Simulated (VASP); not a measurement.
Input of a VASP 6.6.1 run:

INCAR

```
SYSTEM = AgCl
  PREC = Accurate
  ENCUT = 520
  EDIFF = 1E-8
  ISMEAR = -1
  SIGMA = 0.01
  LREAL = .False.
  LASPH = .True.
  NELM = 80
  ALGO = Normal
  ISIF = 2
  LWAVE = .False.
  LCHARG = .False.
  GGA = PS
  LEFG = .True.
  NBANDS = 16
```

Contents of KPOINTS:

```
Automatic mesh
0
Gamma
  9 9 9
  0 0 0
```

Contents of POSCAR:

```
AgCl
1.0
    3.4224880547      0.0000000000      0.0000000000
    0.0000000000      3.4224880547      0.0000000000
    0.0000000000      0.0000000000      3.4224880547
Ag Cl
1 1
Direct
    0.0000000000      0.0000000000      0.0000000000
    0.5000000000      0.5000000000      0.5000000000
```

Potentials or basis: VASP PAW PBE potentials, release 64 (Ag, Cl).

The run is started by

```sh
$ cat potpaw_PBE.64/Ag/POTCAR potpaw_PBE.64/Cl/POTCAR > POTCAR
$ mpirun -np 1 vasp_std > vasp.out
```

Task: Predict the band gap on the k mesh.

Result: 0.44 eV (least direct gap 1.97 eV).

Task: Predict the pressure.

Result: -4.3 GPa.

Caveat: the cell stands under tension; semilocal functionals underestimate gaps, and a narrow one can read as zero; the PAW data sets were made with another functional, which shifts forces and pressure a little; an odd mesh through Γ misses points on the zone boundary, where band edges can lie.

Timing: the VASP run behind this (2 atoms in its input) took 8.6 s (wall time) on one MPI rank of Intel Xeon 6975P-C (Granite Rapids). The host was shared with other jobs, which can slow a run.
